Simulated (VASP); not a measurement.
# OC3ClH7 in VASP: a series of runs

The runs below take OC3ClH7 through single point, with revPBE+D3(BJ), PBE.

Program: VASP 6.6.1. These are calculated values, not measurements. Logs are shortened: lines on timing, memory, paths and dates and some standing lists are left out, and cuts for length are marked.

## 1. The cell of the first run

The cell holds a molecule in a box, 12 atoms: a = 15.189 Å, b = 15.689 Å, c = 16.189 Å, α = 90.00°, β = 90.00°, γ = 90.00°.

## 2. Single point, revPBE+D3(BJ)

Contents of INCAR:

```
SYSTEM = H7C3ClO
  ALGO = Normal
  EDIFF = 1E-6
  ENCUT = 520
  GGA = RE
  GGA_COMPAT = .FALSE.
  ISIF = 2
  ISMEAR = 0
  IVDW = 12
  LASPH = .TRUE.
  LCHARG = .FALSE.
  LREAL = .FALSE.
  LWAVE = .FALSE.
  NBANDS = 28
  NELM = 120
  NELMDL = -8
  PREC = Accurate
  SIGMA = 0.005
```

Contents of KPOINTS:

```
k-points
0
G
  1 1 1
  0 0 0
```

Contents of POSCAR:

```
H7C3ClO
1.0
   15.1893732381      0.0000000000      0.0000000000
    0.0000000000     15.6893732381      0.0000000000
    0.0000000000      0.0000000000     16.1893732381
O C Cl H
1 3 1 7
Direct
    0.5676016200      0.6249371900      0.5532399100
    0.5563602300      0.5537694000      0.4994968300
    0.4757866300      0.4997790100      0.5215134400
    0.4696602700      0.4211712100      0.4671447100
    0.3733275200      0.3586483500      0.4906210700
    0.5165224500      0.6616477900      0.5475139900
    0.6168446000      0.5158749700      0.5061057500
    0.5525857000      0.5744915800      0.4342994400
    0.4155137300      0.5380964100      0.5141902900
    0.4798384100      0.4809259200      0.5867648600
    0.4648215400      0.4377389400      0.4014887700
    0.5263132200      0.3788009000      0.4759156700
```

Potentials or basis: VASP PAW PBE potentials, release 64 (O, C, Cl, H).

Launch:

```bash
$ cat potpaw_PBE.64/O/POTCAR potpaw_PBE.64/C/POTCAR potpaw_PBE.64/Cl/POTCAR potpaw_PBE.64/H/POTCAR > POTCAR
$ mpirun -np 1 vasp_gam > vasp.out
```

OUTCAR:

```text
SYSTEM = H7C3ClO
   EDIFF = 1E-6
   ENCUT = 520
   GGA = RE
   ISIF = 2
   ISMEAR = 0
   IVDW = 12
   LASPH = .TRUE.
   LREAL = .FALSE.
   NELM = 120
   NELMDL = -8
   PREC = Accurate
 IVDW          = 12

 ion  position               nearest neighbor table
   1  0.568  0.625  0.553-   6 0.97   2 1.43
   2  0.556  0.554  0.499-   7 1.10   8 1.11   1 1.43   3 1.53
   3  0.476  0.500  0.522-  10 1.10   9 1.10   4 1.52   2 1.53
   4  0.470  0.421  0.467-  12 1.10  11 1.10   3 1.52   5 1.80
   5  0.373  0.359  0.491-   4 1.80
   6  0.517  0.662  0.548-   1 0.97
   7  0.617  0.516  0.506-   2 1.10
   8  0.553  0.574  0.434-   2 1.11
   9  0.416  0.538  0.514-   3 1.10
  10  0.480  0.481  0.587-   3 1.10
  11  0.465  0.438  0.401-   4 1.10
  12  0.526  0.379  0.476-   4 1.10

  LATTYP: Found a simple orthorhombic cell.
 ALAT       =    15.1893732381
 B/A-ratio  =     1.0329177506
 C/A-ratio  =     1.0658355012

  Lattice vectors:

 A1 = (  15.1893732381,   0.0000000000,   0.0000000000)
 A2 = (   0.0000000000,  15.6893732381,   0.0000000000)
 A3 = (   0.0000000000,   0.0000000000,  16.1893732381)

Analysis of symmetry for initial positions (statically):
=====================================================================
 Subroutine PRICEL returns:
 Original cell was already a primitive cell.

 Routine SETGRP: Setting up the symmetry group for a
 simple orthorhombic supercell.

 Subroutine GETGRP returns: Found  1 space group operations
 (whereof  1 operations were pure point group operations)
 out of a pool of  8 trial point group operations.

The static configuration has the point symmetry C_1 .

Analysis of symmetry for dynamics (positions and initial velocities):
=====================================================================
 Subroutine PRICEL returns:
 Original cell was already a primitive cell.

 Routine SETGRP: Setting up the symmetry group for a
 simple orthorhombic supercell.

 Subroutine GETGRP returns: Found  1 space group operations
 (whereof  1 operations were pure point group operations)
 out of a pool of  8 trial point group operations.

The dynamic configuration has the point symmetry C_1 .

 Subroutine INISYM returns: Found  1 space group operations
 (whereof  1 operations are pure point group operations),
 and found     1 'primitive' translations

----------------------------------------------------------------------------------------

                                     Primitive cell

  volume of cell :    3858.1178

  direct lattice vectors                    reciprocal lattice vectors
    15.189373238  0.000000000  0.000000000     0.065835501  0.000000000  0.000000000
     0.000000000 15.689373238  0.000000000     0.000000000  0.063737409  0.000000000
     0.000000000  0.000000000 16.189373238     0.000000000  0.000000000  0.061768914

  length of vectors
    15.189373238 15.689373238 16.189373238     0.065835501  0.063737409  0.061768914

  position of ions in fractional coordinates (direct lattice)
     0.567601620  0.624937190  0.553239910
     0.556360230  0.553769400  0.499496830
     0.475786630  0.499779010  0.521513440
     0.469660270  0.421171210  0.467144710
     0.373327520  0.358648350  0.490621070
     0.516522450  0.661647790  0.547513990
     0.616844600  0.515874970  0.506105750
     0.552585700  0.574491580  0.434299440
     0.415513730  0.538096410  0.514190290
     0.479838410  0.480925920  0.586764860
     0.464821540  0.437738940  0.401488770
     0.526313220  0.378800900  0.475915670

  ion indices of the primitive-cell ions
   primitive index   ion index
                 1           1
                 2           2
                 3           3
                 4           4
                 5           5
                 6           6
                 7           7
                 8           8
                 9           9
                10          10
                11          11
                12          12

----------------------------------------------------------------------------------------

 KPOINTS: k-points

Automatic generation of k-mesh.
 Grid dimensions read from file:
 generate k-points for:    1    1    1

 Generating k-lattice:

  Cartesian coordinates                     Fractional coordinates (reciprocal lattice)
     0.065835501  0.000000000  0.000000000     1.000000000  0.000000000  0.000000000
     0.000000000  0.063737409  0.000000000     0.000000000  1.000000000  0.000000000
     0.000000000  0.000000000  0.061768914     0.000000000  0.000000000  1.000000000

  Length of vectors
     0.065835501  0.063737409  0.061768914

  Shift w.r.t. Gamma in fractional coordinates (k-lattice)
     0.000000000  0.000000000  0.000000000

 Subroutine IBZKPT returns following result:
 ===========================================

 Found      1 irreducible k-points:

 Following reciprocal coordinates:
            Coordinates               Weight
  0.000000  0.000000  0.000000      1.000000
   k-points           NKPTS =      1   k-points in BZ     NKDIM =      1   number of bands    NBANDS=     28
   number of dos      NEDOS =    301   number of ions     NIONS =     12
   total plane-waves  NPLWV = ******
   dimension x,y,z NGX =   120 NGY =  120 NGZ =  120
   dimension x,y,z NGXF=   240 NGYF=  240 NGZF=  240
   ions per type =               1   3   1   7
   NGX,Y,Z   is equivalent  to a cutoff of  13.13, 12.72, 12.32 a.u.
   NGXF,Y,Z  is equivalent  to a cutoff of  26.27, 25.43, 24.65 a.u.
 SYSTEM =  H7C3ClO
   PREC   = accura    normal or accurate (medium, high low for compatibility)
   ISTART =      0    job   : 0-new  1-cont  2-samecut
   ICHARG =      2    charge: 1-file 2-atom 10-const
   ISPIN  =      1    spin polarized calculation?
   LNONCOLLINEAR =      F non collinear calculations
   LSORBIT =      F    spin-orbit coupling
   LASPH  =      T    aspherical Exc in radial PAW
   ENCUT  =  520.0 eV  38.22 Ry    6.18 a.u.  28.24 29.17 30.10*2*pi/ulx,y,z
   NELM   =    120;   NELMIN=  2; NELMDL= -8     # of ELM steps
   EDIFF  = 0.1E-05   stopping-criterion for ELM
   LREAL  =      F    real-space projection
   EDIFFG = 0.1E-04   stopping-criterion for IOM
   NSW    =      0    number of steps for IOM
   IBRION =     -1    ionic relax: 0-MD 1-quasi-New 2-CG
   NFREE  =      0    steps in history (QN), initial steepest desc. (CG)
   ISIF   =      2    stress and relaxation
   ISYM   =      2    0-nonsym 1-usesym 2-fastsym
   POTIM  = 0.5000    time-step for ionic-motion
   TEBEG  =    0.0;   TEEND  =   0.0 temperature during run
   PSTRESS=    0.0 pullay stress
   NELECT =      32.0000    total number of electrons
   NUPDOWN=      -1.0000    fix difference up-down
   EMIN   =  10.00;   EMAX   =-10.00  energy-range for DOS
   EFERMI =   0.00;   METHOD = LEGACY
   ISMEAR =     0;   SIGMA  =   0.01  broadening in eV -4-tet -1-fermi 0-gaus
   EFERMI_NEDOS =   21; number of points for ismear=-14 and -15
   IALGO  =     38    algorithm
   IMIX   =      4    mixing-type and parameters
     AMIX     =   0.40;   BMIX     =  1.00
     AMIX_MAG =   1.60;   BMIX_MAG =  1.00
  volume/ion in A,a.u.               =     321.51      2169.66
  Fermi-wavevector in a.u.,A,eV,Ry     =   0.331385  0.626227  1.494139  0.109816
  Thomas-Fermi vector in A             =   1.227497
   LORBIT       =      0    0 simple, 1 ext, 2 COOP (PROOUT), +10 PAW based schemes
   GGA     = RE    functional components
   LHFCALC =     F    Hartree Fock is set to
   AEXX    =    0.0000 exact exchange contribution
   IVDW    =    12    specifies the selected vdW correction
   LEPSILON=     F    determine dielectric tensor
   LRPA    =     F    only Hartree local field effects (RPA)
 non-spin polarized calculation
 Gauss-broadening in eV      SIGMA  =   0.01
  energy-cutoff  :      520.00
  volume of cell :     3858.12
 maximum number of plane-waves:     51960
 NGX is ok and might be reduce to   120
   NGX = 57   NGY = 59   NGZ = 61

 number of electron      31.9999999 magnetization

 Free energy of the ion-electron system (eV)
  ---------------------------------------------------
  ext. energy  EPLUGINS =         0.00000000
  ---------------------------------------------------
  free energy    TOTEN  =       -61.02921048 eV

  energy without entropy =      -61.02921048  energy(sigma->0) =      -61.02921048

 E-fermi :  -6.2102     XC(G=0):  -0.4881

 val. band max:       -6.2806603174   @ k =   0.0000   0.0000   0.0000
 cond. band min:      -0.7297151772   @ k =   0.0000   0.0000   0.0000
 fundamental gap:      5.5509451401
 Fermi energy:        -6.2101920543

 k-point     1 :       0.0000    0.0000    0.0000
  band No.  band energies     occupation
      1     -25.6252      2.00000
      2     -21.3365      2.00000
      3     -19.0933      2.00000
      4     -16.3971      2.00000
      5     -14.9451      2.00000
      6     -12.6478      2.00000
      7     -11.8105      2.00000
      8     -10.8538      2.00000
      9     -10.6709      2.00000
     10      -9.8967      2.00000
     11      -9.1785      2.00000
     12      -8.7912      2.00000
     13      -7.9046      2.00000
     14      -7.0275      2.00000
     15      -6.8898      2.00000
     16      -6.2807      2.00000
     17      -0.7297      0.00000
     18      -0.6120      0.00000
     19      -0.2100      0.00000
     20       0.0446      0.00000
     21       0.0995      0.00000
     22       0.3099      0.00000
     23       0.4679      0.00000
     24       0.5896      0.00000
     25       0.7427      0.00000
     26       0.8350      0.00000
     27       0.8636      0.00000
     28       0.9011      0.00000

------------------------ aborting loop because EDIFF is reached ----------------------------------------

 Edisp (eV)   -0.62033

 E8    (eV) :    -0.3632

  FORCE on cell =-STRESS in cart. coord.  units (eV):
  Direction    XX          YY          ZZ          XY          YZ          ZX
  --------------------------------------------------------------------------------------
  -------------------------------------------------------------------------------------
  Total       0.19515     0.58601     0.21427     0.18966     0.30325     0.00791
  in kB       0.08104     0.24336     0.08898     0.07876     0.12593     0.00329
  external pressure =        0.14 kB  Pullay stress =        0.00 kB

 VOLUME and BASIS-vectors are now :
 -----------------------------------------------------------------------------
  energy-cutoff  :      520.00
  volume of cell :     3858.12
      direct lattice vectors                 reciprocal lattice vectors
    15.189373238  0.000000000  0.000000000     0.065835501  0.000000000  0.000000000
     0.000000000 15.689373238  0.000000000     0.000000000  0.063737409  0.000000000
     0.000000000  0.000000000 16.189373238     0.000000000  0.000000000  0.061768914

 POSITION                                       TOTAL-FORCE (eV/Angst)
 -----------------------------------------------------------------------------------
      8.62151      9.80487      8.95661         0.114730      0.230283      0.209943
      8.45076      8.68829      8.08654         0.081695     -0.163168     -0.211482
      7.22690      7.84122      8.44298        -0.099907      0.041743      0.114995
      7.13385      6.60791      7.56278        -0.012463     -0.125424     -0.086546
      5.67061      5.62697      7.94285        -0.046745     -0.040404      0.006943
      7.84565     10.38084      8.86391        -0.070031      0.065866      0.001404
      9.36948      8.09375      8.19353         0.022715     -0.017059      0.007277
      8.39343      9.01341      7.03104        -0.000767      0.010813     -0.039115
      6.31139      8.44240      8.32442        -0.011580      0.012981     -0.001601
      7.28844      7.54543      9.49936        -0.002645     -0.011343      0.025190
      7.06035      6.86785      6.49985         0.002293      0.007329     -0.025040
      7.99437      5.94315      7.70478         0.022704     -0.011617     -0.001969
 -----------------------------------------------------------------------------------
    total drift:                               -0.000167     -0.000082     -0.000020

  FREE ENERGIE OF THE ION-ELECTRON SYSTEM (eV)
  ---------------------------------------------------
  free  energy   TOTEN  =       -61.6495447048 eV

  energy  without entropy=      -61.6495447048  energy(sigma->0) =      -61.64954470
```

It took 7.2 min on 1 thread of Intel Xeon 8481C, shared host; peak memory 2.5 GiB.

Results:

```yaml
Free_energy: -61.6495 eV
Largest_force: 0.332 eV/Å
Gap_between_the_frontier_levels: 5.55 eV
Dispersion_energy_per_atom: -0.052 eV
```

Forces in eV/Å, atoms in the order of the input:
```
O    0.115  0.230  0.210
C    0.082 -0.163 -0.211
C   -0.100  0.042  0.115
C   -0.012 -0.125 -0.087
Cl  -0.047 -0.040  0.007
H   -0.070  0.066  0.001
H    0.023 -0.017  0.007
H   -0.001  0.011 -0.039
H   -0.012  0.013 -0.002
H   -0.003 -0.011  0.025
H    0.002  0.007 -0.025
H    0.023 -0.012 -0.002
```

Caveat: the PAW data sets were made with another functional, which shifts forces and pressure a little.

## 3. Single point, PBE

Contents of INCAR:

```
SYSTEM = H7C3ClO
PREC = Accurate
ENCUT = 520
EDIFF = 1E-6
ISMEAR = 0
SIGMA = 0.005
LREAL = .False.
LASPH = .True.
NELM = 120
ALGO = Normal
ISIF = 2
LWAVE = .False.
LCHARG = .False.
GGA = PE
NBANDS = 28
GGA_COMPAT = .False.
NELMDL = -8
```

Contents of KPOINTS:

```
Automatic mesh
0
Gamma
  1 1 1
  0 0 0
```

POSCAR is that of step 2.

Potentials or basis: VASP PAW PBE potentials, release 64 (O, C, Cl, H).

Launch:

```bash
$ cat potpaw_PBE.64/O/POTCAR potpaw_PBE.64/C/POTCAR potpaw_PBE.64/Cl/POTCAR potpaw_PBE.64/H/POTCAR > POTCAR
$ mpirun -np 1 vasp_gam > vasp.out
```

It took 13 min on 1 thread of Intel Xeon 8481C, shared host; peak memory 2.5 GiB.

It converged, with:

| Quantity | Value |
| --- | --- |
| Free energy | -61.9069 eV |
| Largest force | 0.141 eV/Å |
| Gap between the frontier levels | 5.60 eV |

Forces in eV/Å, atoms in the order of the input:
```
O    0.079  0.070  0.087
C    0.007 -0.112 -0.087
C   -0.003  0.006  0.010
C   -0.078 -0.068  0.008
Cl   0.045  0.020 -0.018
H   -0.069  0.086  0.010
H    0.021 -0.006  0.008
H    0.006  0.015 -0.025
H   -0.014  0.014  0.001
H   -0.002 -0.008  0.030
H   -0.004 -0.002 -0.021
H    0.011 -0.016 -0.003
```

Levels at points of the mesh, in eV from the valence-band top:
```
           k point  band 13  band 14  band 15  band 16  band 17  band 18  band 19  band 20
(0.00, 0.00, 0.00)    -1.60    -0.74    -0.60     0.00     5.60     5.70     6.15     6.44
```
